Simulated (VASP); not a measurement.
# Si16F (a cell with a defect) in VASP: notebook

Si16F (a cell with a defect) is run at these levels: LDA; tasks: single point.

All numbers are computed with VASP 6.6.1; they aren't measurements. Logs are shortened: lines on timing, memory, paths and dates and some standing lists are left out, and cuts for length are marked.

## 1. The cell of the first run

The cell holds a defect, 17 atoms: a = 7.679 Å, b = 7.679 Å, c = 7.679 Å, α = 60.00°, β = 60.00°, γ = 60.00°.

## 2. Single point, LDA, collinear spin

Contents of INCAR:

```
ALGO = Normal ; EDIFF = 1E-6
ENCUT = 520 ; GGA = CA
GGA_COMPAT = False ; ISIF = 2
ISMEAR = -1 ; ISPIN = 2
LASPH = True ; LCHARG = True
LELF = True ; LORBIT = 11
LREAL = False ; LVHAR = True
LWAVE = False ; MAGMOM = 0 0 0 0 0 0 0 0 0 0 0 0 0 0 0 0 1
NBANDS = 54 ; NELM = 200
PREC = Accurate ; SIGMA = 0.05
```

Contents of KPOINTS:

```
k-points
0
Gamma
  2 2 2
```

Contents of POSCAR:

```
Si16F
1.0
    0.0000000000      5.4300000000      5.4300000000
    5.4300000000      0.0000000000      5.4300000000
    5.4300000000      5.4300000000      0.0000000000
Si F
16 1
Direct
   -0.0068600368     -0.0064364641     -0.0059023941
    0.1075414365      0.1046316759      0.1382044199
   -0.0213351750      0.0129189687      0.5009484346
    0.1266114180      0.1289871087      0.6138858195
   -0.0318232044      0.4903867403      0.0095211786
    0.1213904236      0.6164364641      0.0997882136
    0.0219797422      0.5079097606      0.4797513812
    0.1269152855      0.6271731123      0.6304143646
    0.4722375691     -0.0096777164      0.0151104972
    0.6254604052      0.0962707182      0.1281307551
    0.5093922652      0.0173480663      0.4842357274
    0.6110773481      0.1356445672      0.6513351750
    0.4777163904      0.4556353591     -0.0435727440
    0.6153222836      0.6193554328      0.1961510129
    0.4886648250      0.4938213628      0.5907274401
    0.6668876611      0.6575322284      0.6069060773
    0.5100092081      0.4486648250      0.2232688766
```

Potentials or basis: VASP PAW LDA potentials, release 64 (Si, F).

On the command line:

```bash
$ cat potpaw_LDA.64/Si/POTCAR potpaw_LDA.64/F/POTCAR > POTCAR
$ mpirun -np 1 vasp_std > vasp.out
```

OUTCAR:

```text
EDIFF = 1E-6
   ENCUT = 520
   GGA = CA
   ISIF = 2
   ISMEAR = -1
   ISPIN = 2
   LASPH = True
   LORBIT = 11
   LREAL = False
   NELM = 200
   PREC = Accurate

 ion  position               nearest neighbor table
   1  0.993  0.994  0.994-  10 2.31   2 2.32   6 2.37   4 2.39
   2  0.108  0.105  0.138-   3 2.28   9 2.29   1 2.32   5 2.42
   3  0.979  0.013  0.501-   2 2.28  12 2.31   4 2.37   8 2.42
   4  0.127  0.129  0.614-   3 2.37   7 2.38   1 2.39  11 2.40
   5  0.968  0.490  0.010-  14 2.29   6 2.33   8 2.40   2 2.42
   6  0.121  0.616  0.100-  13 2.28   5 2.33   1 2.37   7 2.40
   7  0.022  0.508  0.480-  16 2.24   8 2.36   4 2.38   6 2.40
   8  0.127  0.627  0.630-  15 2.34   7 2.36   5 2.40   3 2.42
   9  0.472  0.990  0.015-   2 2.29  12 2.30  10 2.34  14 2.39
  10  0.625  0.096  0.128-  11 2.26   1 2.31  13 2.32   9 2.34
  11  0.509  0.017  0.484-  10 2.26  16 2.28   4 2.40  12 2.44
  12  0.611  0.136  0.651-  15 2.29   9 2.30   3 2.31  11 2.44
  13  0.478  0.456  0.956-  17 2.16   6 2.28  10 2.32  16 2.43  15 2.64
  14  0.615  0.619  0.196-  17 1.74   5 2.29   9 2.39  15 2.48
  15  0.489  0.494  0.591-  12 2.29   8 2.34  16 2.35  14 2.48  13 2.64
  16  0.667  0.658  0.607-   7 2.24  11 2.28  15 2.35  13 2.43
  17  0.510  0.449  0.223-  14 1.74  13 2.16

  LATTYP: Found a face centered cubic cell.
 ALAT       =    10.8600000000

  Lattice vectors:

 A1 = (   0.0000000000,   5.4300000000,   5.4300000000)
 A2 = (   5.4300000000,   0.0000000000,   5.4300000000)
 A3 = (   5.4300000000,   5.4300000000,   0.0000000000)

Analysis of symmetry for initial positions (statically):
=====================================================================
 Subroutine PRICEL returns:
 Original cell was already a primitive cell.

 Routine SETGRP: Setting up the symmetry group for a
 face centered cubic supercell.

 Subroutine GETGRP returns: Found  1 space group operations
 (whereof  1 operations were pure point group operations)
 out of a pool of 48 trial point group operations.

The static configuration has the point symmetry C_1 .

Analysis of symmetry for dynamics (positions and initial velocities):
=====================================================================
 Subroutine PRICEL returns:
 Original cell was already a primitive cell.

 Routine SETGRP: Setting up the symmetry group for a
 face centered cubic supercell.

 Subroutine GETGRP returns: Found  1 space group operations
[... 173 lines left out ...]
  ---------------------------------------------------
  ext. energy  EPLUGINS =         0.00000000
  ---------------------------------------------------
  free energy    TOTEN  =       -97.49220775 eV

  energy without entropy =      -97.47354148  energy(sigma->0) =      -97.48287461

 E-fermi :   6.4585     XC(G=0):  -9.7661

 val. band max:        6.4003713168   @ k =   0.0000   0.0000   0.0000
 cond. band min:       6.5491633283   @ k =   0.5000   0.0000   0.0000
 fundamental gap:      0.1487920114
 Fermi energy:         6.4584668621

 spin component 1

 k-point     1 :       0.0000    0.0000    0.0000
  band No.  band energies     occupation
      1     -19.5958      1.00000
      2      -6.0533      1.00000
      3      -4.6358      1.00000
      4      -3.9634      1.00000
      5      -3.7931      1.00000
      6      -3.5940      1.00000
[... 389 lines left out ...]
     46       9.9875      0.00000
     47      10.1878      0.00000
 Fermi energy:         6.4584668621

 spin component 2

 k-point     1 :       0.0000    0.0000    0.0000
  band No.  band energies     occupation
      1     -19.5958      1.00000
      2      -6.0533      1.00000
      3      -4.6359      1.00000
      4      -3.9634      1.00000
      5      -3.7931      1.00000
      6      -3.5940      1.00000
[... 389 lines left out ...]
     46       9.9875      0.00000
     47      10.1878      0.00000
 [bands above 47 left out]

------------------------ aborting loop because EDIFF is reached ----------------------------------------

  FORCE on cell =-STRESS in cart. coord.  units (eV):
  Direction    XX          YY          ZZ          XY          YZ          ZX
  --------------------------------------------------------------------------------------
  -------------------------------------------------------------------------------------
  Total        1.8752811      0.7671742     -0.3208282     -2.3951321      3.5252847      0.0419672
  in kB        9.3831246      3.8386197     -1.6052904    -11.9842418     17.6390542      0.2099865
  external PRESSURE =       3.8721513 kB  Pullay stress =       0.0000000 kB

 VOLUME and BASIS-vectors are now :
 -----------------------------------------------------------------------------
  energy-cutoff  :      520.00
  volume of cell :      320.21
      direct lattice vectors                 reciprocal lattice vectors
     0.000000000  5.430000000  5.430000000    -0.092081031  0.092081031  0.092081031
     5.430000000  0.000000000  5.430000000     0.092081031 -0.092081031  0.092081031
     5.430000000  5.430000000  0.000000000     0.092081031  0.092081031 -0.092081031

 POSITION                                       TOTAL-FORCE (eV/Angst)
 -----------------------------------------------------------------------------------
     10.79300     10.79070     10.78780        -0.805412     -0.004983      0.126299
      1.31860      1.33440      1.15210         0.540496     -1.001129      0.544974
      2.79030      8.03430      5.38430        -0.080099      1.305928     -0.348583
      4.03380      4.02090      1.38790         0.103725      0.029677      0.204812
      2.71450      5.30890      7.92000        -0.784875      0.389230      0.250429
      3.88910      1.20100      4.00640         0.988847     -0.134734     -0.345793
[... 9 lines left out ...]
      6.86590      6.91670      7.19160         0.880422      0.564577     -1.098496
      3.64860      3.98170      5.20560         0.357729     -0.257228      0.637849
 -----------------------------------------------------------------------------------
    total drift:                               -0.000950     -0.000136     -0.000742

  FREE ENERGIE OF THE ION-ELECTRON SYSTEM (eV)
  ---------------------------------------------------
  free  energy   TOTEN  =       -97.4922077468 eV

  energy  without entropy=      -97.4735414771  energy(sigma->0) =      -97.48287461

 total charge

# of ion       s       p       d       tot
------------------------------------------
    1        0.750   0.958   0.000   1.708
    2        0.748   0.972   0.000   1.720
    3        0.750   0.962   0.000   1.712
    4        0.752   0.932   0.000   1.684
    5        0.756   0.953   0.000   1.710
    6        0.757   0.957   0.000   1.715
[... 9 lines left out ...]
   16        0.768   0.947   0.000   1.714
   17        1.746   4.341   0.000   6.087
--------------------------------------------------
tot         13.900  19.399   0.000  33.299

 magnetization (x)

# of ion       s       p       d       tot
------------------------------------------
    1       -0.000   0.000   0.000  -0.000
    2        0.000  -0.000   0.000   0.000
    3        0.000   0.000   0.000   0.000
    4        0.000   0.000   0.000   0.000
    5        0.000   0.000   0.000   0.000
    6        0.000   0.000   0.000   0.000
[... 9 lines left out ...]
   16        0.000   0.000   0.000   0.000
   17       -0.000  -0.000   0.000  -0.000
--------------------------------------------------
tot          0.000   0.000   0.000   0.000
```

stdout:

```text
POSCAR found type information on POSCAR SiF
 POSCAR found :  2 types and      17 ions
 scaLAPACK will be used
 -----------------------------------------------------------------------------
|                                                                             |
|                                                                             |
|     You have a (more or less) 'large supercell' and for larger cells it     |
|     might be more efficient to use real-space projection operators.         |
|     Therefore, try LREAL= Auto in the INCAR file.                           |
|     Mind: For very accurate calculation, you might also keep the            |
|     reciprocal projection scheme (i.e. LREAL=.FALSE.).                      |
|                                                                             |
 -----------------------------------------------------------------------------

 LDA part: xc-table for (Slater(with rela. corr.)+CA(PZ))
 , standard interpolation
 POSCAR, INCAR and KPOINTS ok, starting setup
 FFT: planning ... GRIDC
 FFT: planning ... GRID_SOFT
 FFT: planning ... GRID
 WAVECAR not read
 entering main loop
```

Run time: 9.4 min. Hardware: 1 thread of Oxide Virtual Turin-like, shared host; peak memory 0.47 GiB.

What came out:

- Free energy: -97.4922 eV
- Pressure: 0.4 GPa
- Largest force: 1.606 eV/Å
- Net moment: 0.00 μB per cell
- Valence electrons inside the program's atomic spheres: Si 1.71, 1.72, 1.68, 1.70, 1.74, 1.65, 1.62 (each value once); F 6.09

Forces on the atoms (eV/Å):
```
Si  -0.805 -0.005  0.126
Si   0.540 -1.001  0.545
Si  -0.080  1.306 -0.349
Si   0.104  0.030  0.205
Si  -0.785  0.389  0.250
Si   0.989 -0.135 -0.346
Si  -0.898  0.470  0.329
Si   0.675 -0.516 -0.263
Si  -0.325  0.967 -0.483
Si  -0.811 -0.597  0.056
Si   1.510  0.352 -0.419
Si  -1.224 -0.474 -0.509
Si  -0.499 -0.339  1.322
Si   0.378 -0.174 -0.336
Si  -0.007 -0.581  0.331
Si   0.880  0.565 -1.098
F    0.358 -0.257  0.638
```

Caveat: the k points lie up to 0.50 Å⁻¹ apart; the atoms stand as in a frame of molecular dynamics.

## 3. Single point, LDA, collinear spin

Contents of INCAR:

```
  ALGO = Normal
  EDIFF = 1E-6
  ENCUT = 520
  GGA = CA
  GGA_COMPAT = F
  ISIF = 2
  ISMEAR = -1
  ISPIN = 2
  LASPH = T
  LCHARG = F
  LORBIT = 11
  LREAL = F
  LWAVE = F
  MAGMOM = 0 0 0 0 0 0 0 0 0 0 0 0 0 0 0 0 1
  NBANDS = 54
  NELM = 200
  PREC = Accurate
  SIGMA = 0.05
```

KPOINTS is that of step 2.

Contents of POSCAR:

```
Si16F
1.0
    0.0000000000      5.4300000000      5.4300000000
    5.4300000000      0.0000000000      5.4300000000
    5.4300000000      5.4300000000      0.0000000000
Si F
16 1
Direct
   -0.0107274401      0.0055524862      0.0046500921
    0.0864272560      0.1112891344      0.1662062615
    0.0272651934     -0.0256813996      0.5150552486
    0.1069521179      0.1622559853      0.6242817680
   -0.0349907919      0.4766114180      0.0719521179
    0.1329373849      0.6101933702      0.1186095764
   -0.0253867403      0.5215009208      0.4836924494
    0.0894751381      0.5997329650      0.6691620626
    0.4687292818     -0.0473480663     -0.0038858195
    0.6260405157      0.1130939227      0.0893738490
    0.5034069982      0.0605893186      0.4474033149
    0.6656261510      0.0881860037      0.5967127072
    0.4718324125      0.4403222836     -0.0635267035
    0.6155156538      0.6410957643      0.2123664825
    0.4753314917      0.4657182320      0.5988858195
    0.6424309392      0.6929650092      0.6397605893
    0.6139318600      0.4957550645      0.1122744015
```

Potentials or basis: VASP PAW LDA potentials, release 64 (Si, F).

On the command line:

```bash
$ cat potpaw_LDA.64/Si/POTCAR potpaw_LDA.64/F/POTCAR > POTCAR
$ mpirun -np 1 vasp_std > vasp.out
```

OUTCAR:

```text
EDIFF = 1E-6
   ENCUT = 520
   GGA = CA
   ISIF = 2
   ISMEAR = -1
   ISPIN = 2
   LASPH = T
   LORBIT = 11
   LREAL = F
   NELM = 200
   PREC = Accurate

 ion  position               nearest neighbor table
   1  0.989  0.006  0.005-   2 2.30  10 2.30   4 2.39   6 2.48
   2  0.086  0.111  0.166-   3 2.22   5 2.30   1 2.30   9 2.45
   3  0.027  0.974  0.515-   2 2.22  12 2.29   8 2.39   4 2.40
   4  0.107  0.162  0.624-   7 2.26   1 2.39   3 2.40  11 2.50
   5  0.965  0.477  0.072-   6 2.24  14 2.24   2 2.30  17 2.49   8 2.53
   6  0.133  0.610  0.119-   5 2.24  13 2.28   7 2.30   1 2.48
   7  0.975  0.522  0.484-  16 2.20   4 2.26   6 2.30   8 2.41
   8  0.089  0.600  0.669-   3 2.39   7 2.41  15 2.46   5 2.53
   9  0.469  0.953  0.996-  14 2.23   2 2.45  12 2.55  10 2.59
  10  0.626  0.113  0.089-  13 2.14  11 2.30   1 2.30   9 2.59
  11  0.503  0.061  0.447-  12 2.20  10 2.30  16 2.38   4 2.50
  12  0.666  0.088  0.597-  11 2.20   3 2.29  15 2.52   9 2.55  16 2.97
  13  0.472  0.440  0.936-  10 2.14   6 2.28  17 2.39  16 2.41  15 2.49
[... 1038 lines left out ...]
  external PRESSURE =      15.3981717 kB  Pullay stress =       0.0000000 kB

 VOLUME and BASIS-vectors are now :
 -----------------------------------------------------------------------------
  energy-cutoff  :      520.00
  volume of cell :      320.21
      direct lattice vectors                 reciprocal lattice vectors
     0.000000000  5.430000000  5.430000000    -0.092081031  0.092081031  0.092081031
     5.430000000  0.000000000  5.430000000     0.092081031 -0.092081031  0.092081031
     5.430000000  5.430000000  0.000000000     0.092081031  0.092081031 -0.092081031

 POSITION                                       TOTAL-FORCE (eV/Angst)
 -----------------------------------------------------------------------------------
      0.05540      5.39700      5.40190        -1.130032     -0.036853     -0.153821
      1.50680      1.37180      1.07360        -1.099983     -0.088980      1.033829
      8.08730      2.94480      5.43860         0.509448      0.926456     -0.778127
      4.27090      3.97060      1.46180        -1.185041      0.990873     -0.308912
      2.97870      5.63070      7.82800        -1.078975     -0.602182      1.292136
      3.95740      1.36590      4.03520         0.922213     -0.344899      1.074094
[... 9 lines left out ...]
      7.23670      6.96230      7.25120         0.723953     -0.993673     -1.017899
      3.30160      3.94330      6.02560        -0.878700     -0.396682     -1.875011
 -----------------------------------------------------------------------------------
    total drift:                                0.000016     -0.000078     -0.000081

  FREE ENERGIE OF THE ION-ELECTRON SYSTEM (eV)
  ---------------------------------------------------
  free  energy   TOTEN  =       -95.2339909630 eV

  energy  without entropy=      -95.2009622630  energy(sigma->0) =      -95.21747661

 total charge

# of ion       s       p       d       tot
------------------------------------------
    1        0.753   0.933   0.000   1.686
    2        0.753   0.971   0.000   1.724
    3        0.756   0.973   0.000   1.728
    4        0.759   0.914   0.000   1.673
    5        0.768   0.969   0.000   1.738
    6        0.757   0.979   0.000   1.736
[... 9 lines left out ...]
   16        0.806   0.873   0.000   1.679
   17        1.747   4.379   0.000   6.126
--------------------------------------------------
tot         14.070  19.229   0.000  33.299

 magnetization (x)

# of ion       s       p       d       tot
------------------------------------------
    1        0.000   0.000   0.000   0.000
    2        0.000   0.000   0.000   0.000
    3       -0.000   0.000   0.000  -0.000
    4       -0.000   0.000   0.000  -0.000
    5       -0.000  -0.000   0.000  -0.000
    6        0.000   0.000   0.000   0.000
[... 9 lines left out ...]
   16        0.000   0.000   0.000   0.000
   17        0.000  -0.000   0.000  -0.000
--------------------------------------------------
tot          0.000  -0.000   0.000   0.000
```

stdout:

```text
POSCAR found type information on POSCAR SiF
 POSCAR found :  2 types and      17 ions
 scaLAPACK will be used
 -----------------------------------------------------------------------------
|                                                                             |
|                                                                             |
|     You have a (more or less) 'large supercell' and for larger cells it     |
|     might be more efficient to use real-space projection operators.         |
|     Therefore, try LREAL= Auto in the INCAR file.                           |
|     Mind: For very accurate calculation, you might also keep the            |
|     reciprocal projection scheme (i.e. LREAL=.FALSE.).                      |
|                                                                             |
 -----------------------------------------------------------------------------

 LDA part: xc-table for (Slater(with rela. corr.)+CA(PZ))
 , standard interpolation
 POSCAR, INCAR and KPOINTS ok, starting setup
 FFT: planning ... GRIDC
 FFT: planning ... GRID_SOFT
 FFT: planning ... GRID
 WAVECAR not read
 entering main loop
```

It took 11 min on 1 thread of Oxide Virtual Turin-like, shared host; peak memory 0.47 GiB.

Results:

| Property | Result |
| --- | --- |
| Free energy | -95.2340 eV |
| Pressure | 1.5 GPa |
| Largest force | 3.507 eV/Å |
| Net moment | 0.00 μB per cell |
| Valence electrons inside the program's atomic spheres | Si 1.69, 1.72, 1.73, 1.67, 1.74, 1.64, 1.75, 1.70, 1.68 (each value once); F 6.13 |

Forces in eV/Å, atoms in the order of the input:
```
Si  -1.130 -0.037 -0.154
Si  -1.100 -0.089  1.034
Si   0.509  0.926 -0.778
Si  -1.185  0.991 -0.309
Si  -1.079 -0.602  1.292
Si   0.922 -0.345  1.074
Si  -0.178  1.188  0.990
Si   0.198  0.629  0.204
Si   1.174 -0.822  1.706
Si  -1.637  1.025 -1.859
Si  -0.082 -0.799 -1.869
Si   2.446  0.786  0.173
Si   0.434 -2.400  2.520
Si   1.020  1.028 -0.761
Si  -0.159 -0.088 -0.371
Si   0.724 -0.994 -1.018
F   -0.879 -0.397 -1.875
```

Stress tensor (GPa, compression positive):
```
 0.09 -1.90  1.65
-1.90  3.35  2.15
 1.65  2.15  1.17
```

Caveat: the k points lie up to 0.50 Å⁻¹ apart; the atoms stand as in a frame of molecular dynamics.
